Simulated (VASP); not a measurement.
A run of VASP 6.6.1 is set up as follows.

INCAR

```
SYSTEM = WSeS
PREC = Accurate ; ENCUT = 400
EDIFF = 1E-6 ; ISMEAR = 0
SIGMA = 0.02 ; LREAL = .FALSE.
LASPH = .TRUE. ; NELM = 120
ALGO = Normal ; ISIF = 2
LWAVE = .FALSE. ; LCHARG = .FALSE.
LDIPOL = .TRUE. ; IDIPOL = 3
DIPOL = 0.5 0.5 0.501 ; GGA = PS
NBANDS = 20 ; GGA_COMPAT = .FALSE.
NELMDL = -8
```

Contents of KPOINTS:

```
regular mesh
0
G
  12 12 1
  0 0 0
```

File POSCAR:

```
WSeS
1.0
    3.2528346840      0.0000000000      0.0000000000
   -1.6264173420      2.8170374710      0.0000000000
    0.0000000000      0.0000000000     26.4985915210
W S Se
1 1 1
Direct
    0.0000000000      0.0000000000      0.5033185293
    0.3333333333      0.6666666667      0.5613107259
    0.3333333333      0.6666666667      0.4386892741
```

Potentials or basis: VASP PAW PBE potentials, release 64 (W_sv, S, Se).

The run is started by

```bash
$ cat potpaw_PBE.64/W_sv/POTCAR potpaw_PBE.64/S/POTCAR potpaw_PBE.64/Se/POTCAR > POTCAR
$ mpirun -np 1 vasp_std > vasp.out
```

Task: What does it give for the largest force?

Result: 0.358 eV/Å.

Task: What does it give for the band gap on the k mesh?

Result: 1.69 eV.

Forces on the atoms (eV/Å):
```
W    0.000  0.000 -0.001
S    0.000  0.000 -0.358
Se   0.000  0.000  0.358
```

Caveat: the PAW data sets were made with another functional, which shifts forces and pressure a little; spin-orbit coupling is left out, which moves the levels of the heavy elements.

The PBEsol single point behind this (3 atoms in its input) took 1.7 min of wall time on one MPI rank of Intel Xeon 8481C. The host was shared with other jobs.
